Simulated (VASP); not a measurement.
Wanted: the native input for a VASP 6.6.1 run.

```
Task                   : relaxation of cell and atoms
Functional             : LDA
Potentials or basis    : VASP PAW LDA potentials, release 64 (K_sv)
Cutoff                 : 500 eV
k mesh                 : 12 × 12 × 12
Occupations            : gaussian, width 0.1 eV
Spin                   : no spin polarisation
Dipole correction      : no
Further INCAR settings : ALGO = Normal; EDIFF = 1e-07; IBRION = 2; EDIFFG = -0.002; NSW = 100; ISIF = 3
```

The structure of K lies in POSCAR:

```
K
1.0
   -2.5247344620      2.5247344620      2.5247344620
    2.5247344620     -2.5247344620      2.5247344620
    2.5247344620      2.5247344620     -2.5247344620
K
1
Direct
    0.0000000000      0.0000000000      0.0000000000
```

The input as run:

INCAR

```
SYSTEM = K
ALGO = Normal
EDIFF = 1E-7
EDIFFG = -0.002
ENCUT = 500
GGA_COMPAT = .FALSE.
IBRION = 2
ISIF = 3
ISMEAR = 0
LASPH = .TRUE.
LCHARG = .FALSE.
LREAL = .FALSE.
LWAVE = .FALSE.
NELM = 120
NELMIN = 4
NSW = 100
PREC = Accurate
SIGMA = 0.1
```

KPOINTS

```
k-points
0
G
  12 12 12
  0 0 0
```

Potentials or basis: VASP PAW LDA potentials, release 64 (K_sv).

The run is started by

```bash
$ cat potpaw_LDA.64/K_sv/POTCAR > POTCAR
$ mpirun -np 1 vasp_std > vasp.out
```

Results of the run:

```
Relaxed volume                        : 64.04 Å³/atom
Relaxed cell                          : a = 4.365 Å, b = 4.365 Å, c = 4.365 Å, α = 109.47°, β = 109.47°, γ = 109.47°
Space group after relaxing (to 0.1 Å) : Im-3m (No. 229)
Energy gained by relaxing             : 0.0 meV/atom
Ionic steps                           : 3
Pressure after relaxing               : 0.0 GPa
Band gap on the k mesh                : zero (an odd number of electrons rules out a gap without spin polarisation)
```

It took 26 s on 1 thread of Intel Xeon 8481C, with other jobs on the host, peak memory 0.18 GiB.
